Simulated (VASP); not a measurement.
# Zr3Si2 (P-3m1) in VASP: further runs

Runs on Zr3Si2. Level: PBE. Tasks: single point, relaxation of cell and atoms.

All numbers are computed with VASP 6.6.1; they aren't measurements. Logs are shortened: lines on timing, memory, paths and dates and some standing lists are left out, and cuts for length are marked.

## 1. The cell of the first run

It takes space group P-3m1 (No. 164, trigonal). Conventional cell: a = 4.156 Å, b = 4.156 Å, c = 5.169 Å, α = 90.00°, β = 90.00°, γ = 120.00°. Zr (site symmetry 3m) has 5 Si at 2.49 to 2.66 Å and 6 Zr at 2.60 to 3.12 Å within 3.3 Å. Zr (site symmetry -3m) has 6 Zr at 2.60 Å and 6 Si at 2.92 Å within 3.4 Å. Si (site symmetry 3m) has 8 Zr at 2.49 to 2.92 Å and 3 Si at 3.03 Å within 3.3 Å.

The cell was built from a structure type or drawn by symmetry, and may not be a known phase.

## 2. Single point, PBE

INCAR reads:

```
SYSTEM = Zr3Si2
ALGO = Normal
EDIFF = 1E-7
ENCUT = 520
GGA = PE
ISIF = 2
ISMEAR = 0
LASPH = .TRUE.
LCHARG = .FALSE.
LREAL = .FALSE.
LWAVE = .FALSE.
NBANDS = 30
NELM = 80
PREC = Accurate
SIGMA = 0.1
```

KPOINTS reads:

```
k-points
0
G
  6 6 4
  0 0 0
```

POSCAR reads:

```
Zr3Si2
1.0
    4.1564876000      0.0000000000      0.0000000000
   -2.0782438000      3.5996238500      0.0000000000
    0.0000000000      0.0000000000      5.1694675900
Zr Si
3 2
Direct
    0.6666666700      0.3333333300      0.8065447200
    0.3333333300      0.6666666700      0.1934552800
    0.0000000000      0.0000000000      0.0000000000
    0.6666666700      0.3333333300      0.3216702000
    0.3333333300      0.6666666700      0.6783298000
```

Potentials or basis: VASP PAW PBE potentials, release 64 (Zr_sv, Si).

Launch:

```
$ cat potpaw_PBE.64/Zr_sv/POTCAR potpaw_PBE.64/Si/POTCAR > POTCAR
$ mpirun -np 1 vasp_std > vasp.out
```

OUTCAR:

```text
SYSTEM = Zr3Si2
   EDIFF = 1E-7
   ENCUT = 520
   GGA = PE
   ISIF = 2
   ISMEAR = 0
   LASPH = .TRUE.
   LREAL = .FALSE.
   NELM = 80
   PREC = Accurate

 ion  position               nearest neighbor table
   1  0.667  0.333  0.807-   5 2.49   5 2.49   5 2.49   4 2.51   3 2.60   3 2.60   3 2.60   4 2.66
                             2 3.12   2 3.12   2 3.12
   2  0.333  0.667  0.193-   4 2.49   4 2.49   4 2.49   5 2.51   3 2.60   3 2.60   3 2.60   5 2.66
                             1 3.12   1 3.12   1 3.12
   3  0.000  0.000  0.000-   1 2.60   2 2.60   2 2.60   1 2.60   1 2.60   2 2.60   4 2.92   5 2.92
                             4 2.92   5 2.92   4 2.92   5 2.92
   4  0.667  0.333  0.322-   2 2.49   2 2.49   2 2.49   1 2.51   1 2.66   3 2.92   3 2.92   3 2.92
                             5 3.03   5 3.03   5 3.03
   5  0.333  0.667  0.678-   1 2.49   1 2.49   1 2.49   2 2.51   2 2.66   3 2.92   3 2.92   3 2.92
                             4 3.03   4 3.03   4 3.03

  LATTYP: Found a hexagonal cell.
 ALAT       =     4.1564876000
 C/A-ratio  =     1.2437105767

  Lattice vectors:

 A1 = (   4.1564876000,   0.0000000000,   0.0000000000)
 A2 = (  -2.0782438000,   3.5996238500,   0.0000000000)
 A3 = (   0.0000000000,   0.0000000000,   5.1694675900)

Analysis of symmetry for initial positions (statically):
=====================================================================
 Subroutine PRICEL returns:
 Original cell was already a primitive cell.

 Routine SETGRP: Setting up the symmetry group for a
 hexagonal supercell.

 Subroutine GETGRP returns: Found 12 space group operations
 (whereof 12 operations were pure point group operations)
 out of a pool of 24 trial point group operations.

The static configuration has the point symmetry D_3d.

Analysis of symmetry for dynamics (positions and initial velocities):
=====================================================================
 Subroutine PRICEL returns:
 Original cell was already a primitive cell.

 Routine SETGRP: Setting up the symmetry group for a
 hexagonal supercell.

 Subroutine GETGRP returns: Found 12 space group operations
 (whereof 12 operations were pure point group operations)
 out of a pool of 24 trial point group operations.

The dynamic configuration has the point symmetry D_3d.

 Subroutine INISYM returns: Found 12 space group operations
 (whereof 12 operations are pure point group operations),
 and found     1 'primitive' translations

----------------------------------------------------------------------------------------

                                     Primitive cell

  volume of cell :      77.3445

  direct lattice vectors                    reciprocal lattice vectors
     4.156487600  0.000000000  0.000000000     0.240587750  0.138903402  0.000000000
    -2.078243800  3.599623850  0.000000000     0.000000000  0.277806805  0.000000000
     0.000000000  0.000000000  5.169467590     0.000000000  0.000000000  0.193443519

  length of vectors
     4.156487600  4.156487598  5.169467590     0.277806805  0.277806805  0.193443519

  position of ions in fractional coordinates (direct lattice)
     0.666666670  0.333333330  0.806544720
     0.333333330  0.666666670  0.193455280
     0.000000000  0.000000000  0.000000000
     0.666666670  0.333333330  0.321670200
     0.333333330  0.666666670  0.678329800

  ion indices of the primitive-cell ions
   primitive index   ion index
                 1           1
                 2           2
                 3           3
                 4           4
                 5           5

----------------------------------------------------------------------------------------

 KPOINTS: k-points

Automatic generation of k-mesh.
 Grid dimensions read from file:
 generate k-points for:    6    6    4

 Generating k-lattice:

  Cartesian coordinates                     Fractional coordinates (reciprocal lattice)
     0.040097958  0.023150567  0.000000000     0.166666667  0.000000000  0.000000000
     0.000000000  0.046301134  0.000000000     0.000000000  0.166666667  0.000000000
     0.000000000  0.000000000  0.048360880     0.000000000  0.000000000  0.250000000

  Length of vectors
     0.046301134  0.046301134  0.048360880

  Shift w.r.t. Gamma in fractional coordinates (k-lattice)
     0.000000000  0.000000000  0.000000000

 Subroutine IBZKPT returns following result:
 ===========================================

 Found     24 irreducible k-points:

 Following reciprocal coordinates:
            Coordinates               Weight
  0.000000  0.000000  0.000000      1.000000
  0.166667 -0.000000  0.000000      6.000000
  0.333333  0.000000  0.000000      6.000000
  0.500000  0.000000  0.000000      3.000000
  0.166667  0.166667  0.000000      6.000000
  0.333333  0.166667  0.000000     12.000000
[... 16 lines left out ...]
  0.333333  0.166667  0.500000     12.000000
  0.333333  0.333333  0.500000      2.000000
   k-points           NKPTS =     24   k-points in BZ     NKDIM =     24   number of bands    NBANDS=     30
   number of dos      NEDOS =    301   number of ions     NIONS =      5
   total plane-waves  NPLWV =  40960
   dimension x,y,z NGX =    32 NGY =   32 NGZ =   40
   dimension x,y,z NGXF=    64 NGYF=   64 NGZF=   80
   ions per type =               3   2
   NGX,Y,Z   is equivalent  to a cutoff of  12.80, 12.80, 12.86 a.u.
   NGXF,Y,Z  is equivalent  to a cutoff of  25.60, 25.60, 25.73 a.u.
 SYSTEM =  Zr3Si2
   PREC   = accura    normal or accurate (medium, high low for compatibility)
   ISTART =      0    job   : 0-new  1-cont  2-samecut
   ICHARG =      2    charge: 1-file 2-atom 10-const
   ISPIN  =      1    spin polarized calculation?
   LNONCOLLINEAR =      F non collinear calculations
   LSORBIT =      F    spin-orbit coupling
   LASPH  =      T    aspherical Exc in radial PAW
   ENCUT  =  520.0 eV  38.22 Ry    6.18 a.u.   7.73  7.73  9.61*2*pi/ulx,y,z
   NELM   =     80;   NELMIN=  2; NELMDL= -5     # of ELM steps
   EDIFF  = 0.1E-06   stopping-criterion for ELM
   LREAL  =      F    real-space projection
   EDIFFG = 0.1E-05   stopping-criterion for IOM
   NSW    =      0    number of steps for IOM
   IBRION =     -1    ionic relax: 0-MD 1-quasi-New 2-CG
   NFREE  =      0    steps in history (QN), initial steepest desc. (CG)
   ISIF   =      2    stress and relaxation
   ISYM   =      2    0-nonsym 1-usesym 2-fastsym
   POTIM  = 0.5000    time-step for ionic-motion
   TEBEG  =    0.0;   TEEND  =   0.0 temperature during run
   PSTRESS=    0.0 pullay stress
   NELECT =      44.0000    total number of electrons
   NUPDOWN=      -1.0000    fix difference up-down
   EMIN   =  10.00;   EMAX   =-10.00  energy-range for DOS
   EFERMI =   0.00;   METHOD = LEGACY
   ISMEAR =     0;   SIGMA  =   0.10  broadening in eV -4-tet -1-fermi 0-gaus
   EFERMI_NEDOS =   21; number of points for ismear=-14 and -15
   IALGO  =     38    algorithm
   IMIX   =      4    mixing-type and parameters
     AMIX     =   0.40;   BMIX     =  1.00
     AMIX_MAG =   1.60;   BMIX_MAG =  1.00
  volume/ion in A,a.u.               =      15.47       104.39
  Fermi-wavevector in a.u.,A,eV,Ry     =   1.356488  2.563390 25.035527  1.840059
  Thomas-Fermi vector in A             =   2.483487
   LORBIT       =      0    0 simple, 1 ext, 2 COOP (PROOUT), +10 PAW based schemes
   GGA     = PE    functional components
   LHFCALC =     F    Hartree Fock is set to
   AEXX    =    0.0000 exact exchange contribution
   IVDW    =     0    specifies the selected vdW correction
   LEPSILON=     F    determine dielectric tensor
   LRPA    =     F    only Hartree local field effects (RPA)
 non-spin polarized calculation
 Gauss-broadening in eV      SIGMA  =   0.10
  energy-cutoff  :      520.00
  volume of cell :       77.34
 maximum number of plane-waves:      2125
 NGX is ok and might be reduce to    32
   NGX = 15   NGY = 15   NGZ = 19

 number of electron      44.0000000 magnetization

 Free energy of the ion-electron system (eV)
  ---------------------------------------------------
  ext. energy  EPLUGINS =         0.00000000
  ---------------------------------------------------
  free energy    TOTEN  =       -32.63574421 eV

  energy without entropy =      -32.62150842  energy(sigma->0) =      -32.62862632

 E-fermi :  11.6967     XC(G=0): -12.0693

 val. band max:       11.5939534161   @ k =   0.5000   0.0000   0.0000
 cond. band min:      11.7005027586   @ k =  -0.1667   0.5000   0.2500
 fundamental gap:      0.1065493425
 Fermi energy:        11.6966769519

 k-point     1 :       0.0000    0.0000    0.0000
  band No.  band energies     occupation
      1     -36.5330      2.00000
      2     -35.7435      2.00000
      3     -35.5027      2.00000
      4     -15.3560      2.00000
      5     -15.3560      2.00000
      6     -14.4300      2.00000
[... 22 lines left out ...]
     29      17.0999      0.00000
     30      17.8847      0.00000

 k-point     2 :       0.1667   -0.0000    0.0000
  band No.  band energies     occupation
      1     -36.4797      2.00000
      2     -35.7495      2.00000
      3     -35.5551      2.00000
      4     -15.4808      2.00000
      5     -15.4246      2.00000
      6     -14.7266      2.00000
[... 22 lines left out ...]
     29      16.6923      0.00000
     30      17.0095      0.00000

 k-point     3 :       0.3333    0.0000    0.0000
  band No.  band energies     occupation
      1     -36.3464      2.00000
      2     -35.7746      2.00000
      3     -35.6734      2.00000
      4     -15.6732      2.00000
      5     -15.5498      2.00000
      6     -14.8314      2.00000
[... 22 lines left out ...]
     29      16.3307      0.00000
     30      16.5502      0.00000

 k-point     4 :       0.5000    0.0000    0.0000
  band No.  band energies     occupation
      1     -36.2511      2.00000
      2     -35.8275      2.00000
      3     -35.7209      2.00000
      4     -15.7532      2.00000
      5     -15.6005      2.00000
      6     -14.8439      2.00000
[... 616 lines left out ...]
     29      16.0188      0.00000
     30      17.2448      0.00000

 k-point    23 :       0.3333    0.1667    0.5000
  band No.  band energies     occupation
      1     -36.2545      2.00000
      2     -35.7994      2.00000
      3     -35.7450      2.00000
      4     -15.7375      2.00000
      5     -15.5976      2.00000
      6     -14.9807      2.00000
[... 22 lines left out ...]
     29      16.0279      0.00000
     30      16.3586      0.00000

 k-point    24 :       0.3333    0.3333    0.5000
  band No.  band energies     occupation
      1     -36.1961      2.00000
      2     -35.8027      2.00000
      3     -35.8027      2.00000
      4     -15.6856      2.00000
      5     -15.6856      2.00000
      6     -15.1107      2.00000
[... 22 lines left out ...]
     29      15.4843      0.00000
     30      16.8496      0.00000

------------------------ aborting loop because EDIFF is reached ----------------------------------------

  FORCE on cell =-STRESS in cart. coord.  units (eV):
  Direction    XX          YY          ZZ          XY          YZ          ZX
  --------------------------------------------------------------------------------------
  -------------------------------------------------------------------------------------
  Total       29.9804238     29.9804237     19.7995802      0.0000000      0.0000000      0.0000000
  in kB      621.0390702    621.0390695    410.1447324      0.0000000      0.0000000      0.0000000
  external PRESSURE =     550.7409574 kB  Pullay stress =       0.0000000 kB

 VOLUME and BASIS-vectors are now :
 -----------------------------------------------------------------------------
  energy-cutoff  :      520.00
  volume of cell :       77.34
      direct lattice vectors                 reciprocal lattice vectors
     4.156487600  0.000000000  0.000000000     0.240587750  0.138903402  0.000000000
    -2.078243800  3.599623850  0.000000000     0.000000000  0.277806805  0.000000000
     0.000000000  0.000000000  5.169467590     0.000000000  0.000000000  0.193443519

 POSITION                                       TOTAL-FORCE (eV/Angst)
 -----------------------------------------------------------------------------------
      2.07824      1.19987      4.16941        -0.000000      0.000000     -2.210916
     -0.00000      2.39975      1.00006         0.000000     -0.000000      2.210916
      0.00000      0.00000      0.00000         0.000000      0.000000      0.000000
      2.07824      1.19987      1.66286        -0.000000      0.000000     -0.632398
     -0.00000      2.39975      3.50660         0.000000     -0.000000      0.632398
 -----------------------------------------------------------------------------------
    total drift:                               -0.000000      0.000000      0.000000

  FREE ENERGIE OF THE ION-ELECTRON SYSTEM (eV)
  ---------------------------------------------------
  free  energy   TOTEN  =       -32.6357442133 eV

  energy  without entropy=      -32.6215084192  energy(sigma->0) =      -32.62862632
```

Run time: 81 s. Hardware: 1 thread of Intel Xeon 8259CL, shared host; peak memory 0.21 GiB.

Results:

* Free energy: -32.6357 eV
* Pressure: 55.1 GPa
* Largest force: 2.211 eV/Å
* Band gap on the k mesh: zero (bands 22 and 23 overlap by 1.02 eV)

Forces in eV/Å, atoms in the order of the input:
```
Zr   0.000  0.000 -2.211
Zr   0.000  0.000  2.211
Zr   0.000  0.000  0.000
Si   0.000  0.000 -0.632
Si   0.000  0.000  0.632
```

Levels at points of the mesh, in eV from the Fermi level:
| k point | band 18 | band 19 | band 20 | band 21 | band 22 | band 23 | band 24 | band 25 | band 26 | band 27 |
| --- | --- | --- | --- | --- | --- | --- | --- | --- | --- | --- |
| (0.00, 0.00, 0.00) | -2.04 | -2.04 | -1.94 | -1.94 | -0.23 | 1.52 | 1.52 | 2.37 | 2.37 | 2.78 |
| (0.50, 0.00, 0.00) | -2.00 | -1.70 | -1.28 | -0.94 | -0.36 | -0.10 | 0.41 | 1.87 | 2.67 | 2.81 |
| (0.00, 0.00, 0.50) | -2.85 | -2.85 | -1.63 | -0.75 | -0.75 | 2.02 | 2.19 | 2.19 | 4.01 | 4.01 |
| (0.50, 0.00, 0.50) | -2.52 | -1.26 | -0.90 | -0.57 | -0.53 | -0.46 | 1.40 | 1.67 | 1.75 | 3.34 |

Caveat: the cell stands under pressure; forces of over 1 eV/Å act on the atoms, so gaps and moduli don't describe the material at rest.

## 3. Single point, PBE

This run uses another cell than the first one, of 20.85 Å³/atom.

INCAR reads:

```
SYSTEM = Zr3Si2
  PREC = Accurate
  ENCUT = 520
  EDIFF = 1E-7
  ISMEAR = 0
  SIGMA = 0.1
  LREAL = .False.
  LASPH = .True.
  NELM = 60
  ALGO = Normal
  ISIF = 2
  LWAVE = .False.
  LCHARG = .True.
  GGA = PE
  LELF = .True.
  LVHAR = .True.
  NBANDS = 30
```

KPOINTS reads:

```
Automatic mesh
0
Gamma
  6 6 4
  0 0 0
```

POSCAR reads:

```
Zr3Si2
1.0
    4.6818294036      0.0000000000      0.0000000000
   -2.3409147018      4.0545831997      0.0000000000
    0.0000000000      0.0000000000      5.4916013013
Zr Si
3 2
Direct
    0.6666666667      0.3333333333      0.7154699750
    0.3333333333      0.6666666667      0.2845300250
    0.0000000000      0.0000000000      0.0000000000
    0.6666666667      0.3333333333      0.2222251004
    0.3333333333      0.6666666667      0.7777748996
```

Potentials or basis: VASP PAW PBE potentials, release 64 (Zr_sv, Si).

Launch:

```
$ cat potpaw_PBE.64/Zr_sv/POTCAR potpaw_PBE.64/Si/POTCAR > POTCAR
$ mpirun -np 1 vasp_std > vasp.out
```

Wall time 2.2 min (1 thread of Intel Xeon 8259CL, shared host); peak memory 0.25 GiB.

The run converged. Its results:

```
Free energy            : -38.7855 eV
Pressure               : 0.3 GPa
Largest force          : 0.028 eV/Å
Band gap on the k mesh : zero (bands 22 and 23 overlap by 0.73 eV)
```

Forces in eV/Å, atoms in the order of the input:
```
Zr   0.000  0.000  0.028
Zr   0.000  0.000 -0.028
Zr   0.000  0.000  0.000
Si   0.000  0.000 -0.017
Si   0.000  0.000  0.017
```

Levels at points of the mesh, in eV from the Fermi level:
| k point | band 18 | band 19 | band 20 | band 21 | band 22 | band 23 | band 24 | band 25 | band 26 | band 27 |
| --- | --- | --- | --- | --- | --- | --- | --- | --- | --- | --- |
| (0.00, 0.00, 0.00) | -2.04 | -2.04 | -1.63 | -1.63 | 0.21 | 1.33 | 1.74 | 1.74 | 1.88 | 1.88 |
| (0.50, 0.00, 0.00) | -2.01 | -1.69 | -1.42 | -1.09 | -0.64 | -0.23 | 0.70 | 1.18 | 1.43 | 1.49 |
| (0.00, 0.00, 0.50) | -2.23 | -2.23 | -2.11 | -0.98 | -0.98 | 1.57 | 1.58 | 1.58 | 2.15 | 2.87 |
| (0.50, 0.00, 0.50) | -2.18 | -2.17 | -1.96 | -0.59 | -0.55 | 0.37 | 0.98 | 1.17 | 1.46 | 1.79 |

(Part 1 of 2 ends here.)
